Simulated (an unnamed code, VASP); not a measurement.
## Ti2AlC: VASP beside the unnamed code

The input INCAR:

```
SYSTEM = Ti2AlC
  PREC = Accurate
  ENCUT = 600
  EDIFF = 1E-6
  ISMEAR = 0
  SIGMA = 0.1
  LREAL = .False.
  LASPH = .True.
  NELM = 120
  ALGO = Normal
  ISIF = 2
  LWAVE = .False.
  LCHARG = .False.
  NBANDS = 41
  GGA_COMPAT = .False.
```

KPOINTS

```
Automatic mesh
0
Gamma
  6 6 2
  0 0 0
```

Contents of POSCAR:

```
Ti2AlC
1.0
    3.0574483753      0.0000000000      0.0000000000
   -1.5287241876      2.6478279638      0.0000000000
    0.0000000000      0.0000000000     13.6859801900
Ti Al C
4 2 2
Direct
    0.3333333300      0.6666666700      0.0840131100
    0.6666666700      0.3333333300      0.5840131100
    0.6666666700      0.3333333300      0.9159868900
    0.3333333300      0.6666666700      0.4159868900
    0.3333333300      0.6666666700      0.7500000000
    0.6666666700      0.3333333300      0.2500000000
    0.0000000000      0.0000000000      0.0000000000
    0.0000000000      0.0000000000      0.5000000000
```

Input for the unnamed code:

```yaml
crystal:
  lattice:
    - [3.0574483753, 0.0, 0.0]
    - [-1.5287241876, 2.6478279638, 0.0]
    - [0.0, 0.0, 13.68598019]
  atoms:
    - { symbol: Ti, position: [0.33333333, 0.66666667, 0.08401311] }
    - { symbol: Ti, position: [0.66666667, 0.33333333, 0.58401311] }
    - { symbol: Ti, position: [0.66666667, 0.33333333, 0.91598689] }
    - { symbol: Ti, position: [0.33333333, 0.66666667, 0.41598689] }
    - { symbol: Al, position: [0.33333333, 0.66666667, 0.75] }
    - { symbol: Al, position: [0.66666667, 0.33333333, 0.25] }
    - { symbol: C, position: [0.0, 0.0, 0.0] }
    - { symbol: C, position: [0.0, 0.0, 0.5] }
basis:
  ecutwfc: 420
kpoints:
  mp_grid: { grid: [6, 6, 2] }
hamiltonian:
  xc: lda
scf:
  occupations: { method: gaussian, width: 0.1 }
output:
  forces: true
  stress: true
  eigenvalues: true
```

Alike in both runs: task single point; functional LDA; k mesh 6 × 6 × 2; occupations gaussian, width 0.1 eV; no spin polarisation.

|  | VASP | unnamed code |
| --- | --- | --- |
| version | VASP 6.6.1 | unnamed code |
| potentials or method | VASP PAW LDA potentials, release 64 (Ti_sv, Al, C) | scalar-relativistic, plane waves, PAW |
| plane-wave cutoff (eV) | 600 | 420 |
| valence electrons in the cell | 62 | 62 |

The unnamed code gave:

- gap on the k mesh at the Fermi level (eV): none
- pressure (GPa): -7.2
- traceless stress, the component that is largest in VASP (GPa): -0.18
- rms of the force components (eV/Å): 0.209

Problem. Which values does VASP return?

Solution. gap on the k mesh at the Fermi level (eV): none; pressure (GPa): -6.9; traceless stress, the component that is largest in VASP (GPa): -0.17; rms of the force components (eV/Å): 0.191.

LDA's correlation is that of Perdew and Zunger in VASP and of Perdew and Wang (1992) in the unnamed code. Atom by atom the forces differ by 0.018 eV/Å (rms over components). A gap of «none» marks a metal or a gap that the smearing closes.

The k mesh is coarse, so the values compare programs but aren't converged.

Time and hardware:

|  | VASP | unnamed code |
| --- | --- | --- |
| wall time | not given | 2.4 s |
| run on | 1 core | 2 threads |
| processor | virtual AMD Turin | virtual AMD Turin (Zen 5) |
| launch command | `mpirun -np 1 vasp_std > vasp.out` | `dft run input.yaml --threads 2 --pin off --max-ram 6144MiB --backend cpu --events-out ev --progress --plain --runs-dir out` |

Each time is that of a single run on a shared host, so it is rough. A run may also have computed things that aren't shown. The unnamed code was a development build. These times show the scale of the cost.
